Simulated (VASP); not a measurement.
A run of VASP 6.6.1 is set up as follows.

Contents of INCAR:

```
SYSTEM = Sn3Te
ALGO = Normal
EDIFF = 1E-6
ENCUT = 500
GGA = PS
GGA_COMPAT = .FALSE.
ISIF = 2
ISMEAR = -1
LASPH = .TRUE.
LCHARG = .FALSE.
LREAL = .FALSE.
LWAVE = .FALSE.
NBANDS = 32
NELM = 120
PREC = Accurate
SIGMA = 0.05
```

Contents of KPOINTS:

```
k-points
0
G
  6 6 6
  0 0 0
```

Contents of POSCAR:

```
Sn3Te
1.0
    0.0000000000      3.7685880258      3.7685880258
    3.7685880258      0.0000000000      3.7685880258
    3.7685880258      3.7685880258      0.0000000000
Te Sn
1 3
Direct
    0.0000000000      0.0000000000      0.0000000000
    0.5000000000      0.5000000000      0.5000000000
    0.2500000000      0.2500000000      0.2500000000
    0.7500000000      0.7500000000      0.7500000000
```

Potentials or basis: VASP PAW PBE potentials, release 64 (Te, Sn_d).

Launch:

```sh
$ cat potpaw_PBE.64/Te/POTCAR potpaw_PBE.64/Sn_d/POTCAR > POTCAR
$ mpirun -np 1 vasp_std > vasp.out
```

Predict the pressure.

-0.5 GPa.

Estimate the band gap on the k mesh.

zero (bands 24 and 25 overlap by 2.67 eV).

Caveat: the PAW data sets were made with another functional, which shifts forces and pressure a little; spin-orbit coupling is left out, which moves the levels of the heavy elements.

Timing: the PBEsol single point behind this (4 atoms in its input) took 54 s of wall time on one MPI rank of Intel Xeon (Emerald Rapids). The host was shared with other jobs.
